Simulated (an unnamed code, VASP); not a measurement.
**Mg4TiN: VASP beside the unnamed code**

```
Mg Ti N
1.0
     0.00000    4.35263    4.35263
     4.35263    0.00000    4.35263
     4.35263    4.35263    0.00000
Mg Ti N
4 1 1
Direct
  0.62087 0.13740 0.62087
  0.62087 0.62087 0.62087
  0.13740 0.62087 0.62087
  0.62087 0.62087 0.13740
  0.25000 0.25000 0.25000
  0.75000 0.75000 0.75000
```

Alike in both runs: functional PBE; k mesh 8 × 8 × 8; occupations gaussian, width 0.1 eV; collinear spin.

The unnamed code relaxed the structure, and its values are those at the end. VASP's run is a single point on that final structure, the one shown.

```csv
,VASP,unnamed code
version,VASP 6.6.1,unnamed code
potentials or method,"VASP PAW PBE potentials, release 64 (Mg, Ti_sv, N)","scalar-relativistic, plane waves, PAW"
plane-wave cutoff (eV),520,420
valence electrons in the cell,25,57
```

```tsv
	VASP	unnamed code	unnamed code less VASP
gap on the k mesh at the Fermi level (eV)	none	none	-
pressure (GPa)	-0.6	0.0	+0.64
rms of the force components (eV/Å)	0.103	0.000	-0.1024
net moment per atom (μB)	0.00	0.58	+0.576
size of the moment on the site where the two differ most (μB)	0.09	2.23	+2.137
```

The net moments are unlike, so the other rows may belong to different states. Site moments also hang on the region over which each program counts them. A gap of «none» marks a metal or a gap that the smearing closes. VASP's potentials hold 25 valence electrons a cell and the unnamed code's 57, so a difference there can come from the potentials and not from the codes. The unnamed code's warnings: given moment on shells.

Time and hardware:

- unnamed code: 148 s of wall time on 1 thread of an Intel Xeon Platinum 8259CL (Skylake/Cascade Lake), started by `dft run input.yaml --threads 1 --pin off --max-ram 2560MiB --backend cpu --events-out ev --progress --plain --runs-dir out`.

Each run was timed once on a host shared with other jobs, which can slow it. The unnamed code's time covers its whole relaxation, of 5 steps. The unnamed code was a development build. These times show the scale of the cost.
